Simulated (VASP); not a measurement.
The system is SrAlO4.

```
Sr Al O
1.0
     4.95000    0.00000    0.00000
     0.00000    5.90000    0.00000
    -0.09424    0.00000    5.39918
Sr Al O
2 2 8
Direct
  0.50000 0.32000 0.75000
  0.50000 0.68000 0.25000
  0.00000 0.18000 0.25000
  0.00000 0.82000 0.75000
  0.74000 0.38000 0.11000
  0.26000 0.38000 0.39000
  0.78000 0.11000 0.56000
  0.22000 0.11000 0.94000
  0.26000 0.62000 0.89000
  0.74000 0.62000 0.61000
  0.22000 0.89000 0.44000
  0.78000 0.89000 0.06000
```

| Quantity | Value |
| --- | --- |
| Program | VASP 6.6.1 |
| Task | relaxation of cell and atoms |
| Functional | PBE |
| Potentials or basis | VASP PAW PBE potentials, release 64 (Sr_sv, Al, O) |
| Cutoff | 800 eV |
| k mesh | 3 × 3 × 3 |
| Occupations | gaussian, width 0.2 eV |
| Spin | no spin polarisation |

At the start: pressure 5.5 GPa; volume 13.14 Å³/atom.

Task: Where does the relaxation end?

Result: Over 34 steps the energy falls by 678.2 meV/atom and the volume is 14.45 Å³/atom (+9.9 %); space group P2/c (No. 13, to 0.1 Å) before and after.

Step by step:
```csv
step,energy change (eV),largest force (eV/Å),pressure (GPa),volume (Å³)
1,0.0000,4.6429,5.48,157.68
2,-3.9739,2.0333,-1.75,168.14
3,-4.9691,2.8213,-1.22,179.15
4,-4.7623,5.9473,3.12,181.34
5,-6.0738,2.4805,-1.44,180.36
6,-6.4210,3.8419,3.25,177.13
7,-6.5508,2.1473,1.32,178.19
8,-6.9658,0.8013,-0.89,179.17
9,-6.9857,0.6483,-0.64,179.00
10,-7.0821,0.5434,-0.83,177.96
11,-7.0991,0.6062,-0.83,177.28
12,-7.1798,0.6520,0.04,175.90
13,-7.3639,0.9654,3.00,171.78
14,-7.1071,1.8255,10.35,163.62
15,-7.4003,1.1113,4.36,170.07
16,-7.4864,1.0270,4.09,170.55
17,-7.6684,0.8011,3.32,171.98
18,-7.5142,1.8046,1.99,174.74
19,-7.7010,1.0101,2.93,172.79
20,-7.8188,0.7289,1.19,175.19
21,-7.8936,0.3947,-1.37,179.16
22,-7.9232,0.3888,-0.75,178.23
23,-7.9430,0.5598,0.35,176.71
24,-7.9656,0.4997,0.44,176.30
25,-8.0226,0.3501,0.69,175.08
26,-8.0828,0.5002,1.20,172.62
27,-8.0857,0.5507,1.36,171.87
28,-8.1191,0.1544,0.32,172.65
29,-8.1201,0.1625,0.10,172.83
30,-8.1251,0.1236,0.06,173.02
31,-8.1266,0.1577,0.02,173.21
32,-8.1304,0.1057,-0.08,173.36
33,-8.1348,0.1137,-0.37,173.79
34,-8.1381,0.0757,-0.15,173.36
```

Final structure:
```yaml
crystal:
  lattice:
    - [4.67227, 0.00000, -0.04281]
    - [0.00000, 6.16766, 0.00000]
    - [-0.11008, 0.00000, 6.01682]
  atoms:
    - { symbol: Sr, position: [0.50000, 0.27632, 0.75000] }
    - { symbol: Sr, position: [0.50000, 0.72368, 0.25000] }
    - { symbol: Al, position: [0.00000, 0.24103, 0.25000] }
    - { symbol: Al, position: [0.00000, 0.75897, 0.75000] }
    - { symbol: O, position: [0.71825, 0.38410, 0.12679] }
    - { symbol: O, position: [0.28175, 0.38410, 0.37321] }
    - { symbol: O, position: [0.86602, 0.05828, 0.46340] }
    - { symbol: O, position: [0.13398, 0.05828, 0.03660] }
    - { symbol: O, position: [0.28175, 0.61590, 0.87321] }
    - { symbol: O, position: [0.71825, 0.61590, 0.62679] }
    - { symbol: O, position: [0.13398, 0.94172, 0.53660] }
    - { symbol: O, position: [0.86602, 0.94172, 0.96340] }
```

Caveat: the k points lie up to 0.45 Å⁻¹ apart in the final cell; the relaxation stopped at a loose force limit of 0.08 eV/Å, so its end isn't a converged minimum.

Cost: the PBE cell relaxation behind this (12 atoms in its input) took 70 min (wall time) on 4 MPI ranks of Intel Xeon 6975P-C (Granite Rapids). Command: `mpirun -np 4 vasp_std > vasp.out`. The host was shared with other jobs.
